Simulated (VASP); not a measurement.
**TaN: relaxation of shape and atoms at fixed volume with PBE**

TaN:

```xyz
4
Lattice="3.0327 0.0000 0.0000 -1.5163 2.6264 0.0000 0.0000 0.0000 6.0010" Properties=species:S:1:pos:R:3 pbc="T T T"
Ta    0.0000    1.7509    0.1922
Ta    1.5163    0.8755    3.1927
N     0.0000    1.7509    2.1181
N     1.5163    0.8755    5.1186
```

```
Program                : VASP 6.6.1
Task                   : relaxation of shape and atoms at fixed volume
Functional             : PBE
Potentials or basis    : VASP PAW PBE potentials, release 64 (Ta_pv, N)
Cutoff                 : 600 eV
k mesh                 : 18 × 18 × 8
Occupations            : gaussian, width 0.1 eV
Spin                   : no spin polarisation
Dipole correction      : no
Further INCAR settings : ALGO = Fast; EDIFF = 1e-06; IBRION = 2; EDIFFG = -0.01; NSW = 50; ISIF = 4
```

The energy gained by relaxing is 1.5 meV/atom and the ionic steps are 5. The pressure after relaxing is 27.6 GPa. The band gap on the k mesh is zero (bands 16 and 17 overlap by 0.23 eV).

The path:
```
step  energy change (eV)  largest force (eV/Å)  pressure (GPa)  volume (Å³)
   1              0.0000                0.0584           28.69        47.80
   2              0.0048                0.5226           27.49        47.80
   3             -0.0029                0.1693           28.20        47.80
   4             -0.0058                0.0288           27.68        47.80
   5             -0.0059                0.0018           27.58        47.80
```

Final structure:
```cif
data_structure
_symmetry_space_group_name_H-M 'P 1'
_symmetry_Int_Tables_number 1
_cell_length_a 3.0177
_cell_length_b 3.0177
_cell_length_c 6.0608
_cell_angle_alpha 90.000
_cell_angle_beta 90.000
_cell_angle_gamma 120.000
_cell_volume 47.80
loop_
_atom_site_label
_atom_site_type_symbol
_atom_site_fract_x
_atom_site_fract_y
_atom_site_fract_z
_atom_site_occupancy
Ta1 Ta 0.33333 0.66667 0.03311 1
Ta2 Ta 0.66667 0.33333 0.53311 1
N1 N 0.33333 0.66667 0.35189 1
N2 N 0.66667 0.33333 0.85189 1
```

Levels at points of the mesh, in eV from the Fermi level:
```
           k point  band 13  band 14  band 15  band 16  band 17  band 18  band 19  band 20
(0.00, 0.00, 0.00)    -4.51    -4.51    -0.94    -0.76     0.27     0.27     2.54     2.54
(0.50, 0.00, 0.00)    -4.82    -3.66    -2.69    -0.41     1.28     2.50     3.00     4.20
(0.00, 0.00, 0.50)    -5.03    -5.03     0.04     0.04     1.11     1.11     1.11     1.11
(0.50, 0.00, 0.50)    -4.89    -4.89    -1.15    -1.15     1.70     1.70     4.02     4.02
```

Run time: 11 min on 1 thread of AMD EPYC 9755 128-Core Processor, on a shared host, peak memory 0.29 GiB.

Caveat: spin-orbit coupling is left out, which moves the levels of the heavy elements.
